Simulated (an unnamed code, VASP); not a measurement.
**Cd: VASP beside the unnamed code**

File INCAR:

```
ALGO     = Normal         # electronic algorithm
EDIFF    = 1E-7           # SCF threshold, eV
EDIFFG   = -0.01          # ionic threshold
ENCUT    = 600            # plane-wave cutoff, eV
GGA      = RP             # functional
IBRION   = 2              # ionic algorithm
ISIF     = 3              # what is computed and relaxed
ISMEAR   = -1             # smearing method
LASPH    = True           # aspherical terms in the spheres
LCHARG   = False          # write CHGCAR
LREAL    = False          # projectors in reciprocal space
LWAVE    = False          # write WAVECAR
NELM     = 80             # most SCF steps
NSW      = 80             # ionic steps
PREC     = Accurate       # precision mode
SIGMA    = 0.1            # smearing width, eV
```

KPOINTS

```
k-points
0
Gamma
  9 9 9
```

Contents of POSCAR:

```
Cd
1.0
    0.0000000000      3.0772608027      3.0772608027
    3.0772608027      0.0000000000      3.0772608027
    3.0772608027      3.0772608027      0.0000000000
Cd
2
Direct
    0.1250000000      0.1250000000      0.1250000000
    0.8750000000      0.8750000000      0.8750000000
```

Input for the unnamed code:

```yaml
crystal:
  lattice:
    - [0.0, 3.0772608027, 3.0772608027]
    - [3.0772608027, 0.0, 3.0772608027]
    - [3.0772608027, 3.0772608027, 0.0]
  atoms:
    - { symbol: Cd, position: [0.125, 0.125, 0.125] }
    - { symbol: Cd, position: [0.875, 0.875, 0.875] }
hamiltonian:
  xc: rpbe
  pseudopotentials:
    kind: paw
    paw:
      Cd: "pseudopotentials/Cd.paw"
basis:
  ecutwfc: 420
  fft_grid_basis: typed
kpoints:
  mp_grid: { grid: [9, 9, 9], shift: [0, 0, 0] }
magnetization:
  spin_polarized: false
scf:
  occupations: { method: fermi_dirac, width: 0.1 }
relax:
  max_steps: 60
  f_tol: 0.01
  cell: {}
output:
  write_density: true
  write_potential: true
  elf: true
  volumetric_format: npy
```

Alike in both runs: task relaxation of cell and atoms; functional RPBE; k mesh 9 × 9 × 9; occupations fermi-dirac, width 0.1 eV; no spin polarisation.

|  | VASP | unnamed code |
| --- | --- | --- |
| version | VASP 6.6.1 | unnamed code |
| potentials or method | VASP PAW PBE potentials, release 64 (Cd), cutoff 600 eV | plane waves (420 eV) with PAW, scalar-relativistic |
| valence electrons in the cell | 24 | 40 |

```csv
,VASP,unnamed code,unnamed code less VASP
relaxed volume (Å³/atom),42.33,42.45,+0.112
relaxed cell length with the largest relative difference (Å),4.929,4.933,+0.0044
```

VASP's potentials were made for PBE, not for RPBE. VASP's potentials hold 24 valence electrons a cell and the unnamed code's 40, so a difference there can come from the potentials and not from the codes.

Noted on VASP's run: the volume moved by over 15 %.
